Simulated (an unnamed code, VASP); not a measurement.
# Si2W: VASP beside the unnamed code

Contents of INCAR:

```
PREC = Accurate ; ENCUT = 400
EDIFF = 1E-8 ; ISMEAR = -1
SIGMA = 0.05 ; LREAL = F
LASPH = T ; NELM = 120
ALGO = Normal ; ISIF = 2
LWAVE = F ; LCHARG = F
LEFG = T ; NBANDS = 18
GGA_COMPAT = F
```

The input KPOINTS:

```
regular mesh
0
Gamma
  11 11 14
```

File POSCAR:

```
Si2W
1.0
   -1.6891900000      1.5709900000      3.9400000000
    1.5709900000     -1.6891900000      3.9400000000
    1.6410100000      1.6410100000     -3.9881800000
Si W
2 1
Direct
    0.3330000000      0.3330000000      0.0000000000
    0.6670000000      0.6670000000      0.0000000000
    0.0000000000      0.0000000000      0.0000000000
```

Input for the unnamed code:

```yaml
crystal:
  lattice:
    - [-1.68919, 1.57099, 3.94]
    - [1.57099, -1.68919, 3.94]
    - [1.64101, 1.64101, -3.98818]
  atoms:
    - { symbol: Si, position: [0.333, 0.333, 0.0] }
    - { symbol: Si, position: [0.667, 0.667, 0.0] }
    - { symbol: W, position: [0.0, 0.0, 0.0] }
kpoints:
  mp_grid: { grid: [11, 11, 14] }
scf:
  occupations: { method: fermi_dirac, width: 0.05 }
hamiltonian:
  xc: lda
  pseudopotentials: { kind: paw }
output:
  forces: true
  stress: true
  eigenvalues: true
  efg: { contact_densities: true }
```

Change from the starting cell: equal xy, yz and zx shear strains of -3 %, PAW files.

Alike in both runs: task electric field gradients; functional LDA; k mesh 11 × 11 × 14; occupations fermi-dirac, width 0.05 eV; no spin polarisation.

|  | VASP | unnamed code |
| --- | --- | --- |
| version | VASP 6.6.1 | unnamed code |
| potentials or method | VASP PAW LDA potentials, release 64 (Si, W_sv) | PAW with the unnamed code's default frozen-core files, scalar-relativistic |
| plane-wave cutoff (eV) | 400 | 420 |
| valence electrons in the cell | 22 | 22 |

```tsv
	VASP	unnamed code	unnamed code less VASP
pressure (GPa)	-5.8	-6.5	-0.70
traceless stress, the component that is largest in VASP (GPa)	6.36	6.32	-0.031
rms of the force components (eV/Å)	0.137	0.142	+0.0049
size of Vzz on the site where it differs most (V/Å²)	150.6	174.3	+23.63
```

LDA's correlation is that of Perdew and Zunger in VASP and of Perdew and Wang (1992) in the unnamed code. Atom by atom the forces differ by 0.006 eV/Å (rms over components).

Spin-orbit coupling is off throughout.

Cost of the runs:

|  | VASP | unnamed code |
| --- | --- | --- |
| wall time | not given | 16 s |
| run on | 1 core | 1 thread |
| processor | virtual AMD Turin | Arm Neoverse V2 |
| launch command | `mpirun -np 1 vasp_std > vasp.out` | `dft run input.yaml --threads 1 --pin off --max-ram 6144MiB --backend cpu --events-out ev --progress --plain --runs-dir out` |

Each run was timed once on a shared host, so it is rough. A run may also have computed things that aren't shown. The unnamed code was a development build.
